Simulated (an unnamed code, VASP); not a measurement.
**Two plane-wave programs on Ti2B5N**

```
Ti B N
1.0
     2.94844    0.00000    0.00000
     0.00000    2.94844    0.00000
     0.00000    0.00000    7.73657
Ti B N
2 5 1
Direct
  0.00000 0.00000 0.00000
  0.50000 0.50000 0.50000
  0.00000 0.50000 0.22152
  0.50000 0.00000 0.77848
  0.50000 0.00000 0.22152
  0.00000 0.50000 0.77848
  0.50000 0.50000 0.00000
  0.00000 0.00000 0.50000
```

Change from the starting cell: species swapped into the Al5CuMo2 type (P4/mmm, No. 123).

Alike in both runs: functional PBE; k mesh 12 × 12 × 6; occupations gaussian, width 0.1 eV; no spin polarisation.

The unnamed code relaxed the structure, and its values are those at the end. VASP's run is a single point on that final structure, the one shown.

|  | VASP | unnamed code |
| --- | --- | --- |
| version | VASP 6.6.1 | unnamed code |
| potentials or method | VASP PAW PBE potentials, release 64 (Ti_sv, B, N) | scalar-relativistic, plane waves, PAW |
| plane-wave cutoff (eV) | 600 | 420 |
| valence electrons in the cell | 44 | 44 |

```tsv
	VASP	unnamed code	unnamed code less VASP
gap on the k mesh at the Fermi level (eV)	none	none	-
pressure (GPa)	-0.1	0.0	+0.04
```

A gap of «none» marks a metal or a gap that the smearing closes.

Time and hardware:

|  | unnamed code | VASP |
| --- | --- | --- |
| wall time | 34 s | not given |
| run on | 1 thread | 1 core |
| processor | Intel Xeon Platinum 8488C (Sapphire Rapids) | virtual AMD Turin |
| launch command | `dft run input.yaml --threads 1 --pin off --max-ram 2560MiB --backend cpu --events-out ev --progress --plain --runs-dir out` | `mpirun -np 1 vasp_std > vasp.out` |

Each run was timed once on a shared host, so it is rough. The unnamed code's time covers its whole relaxation, of 4 steps. The unnamed code was a development build. These times show the scale of the cost.
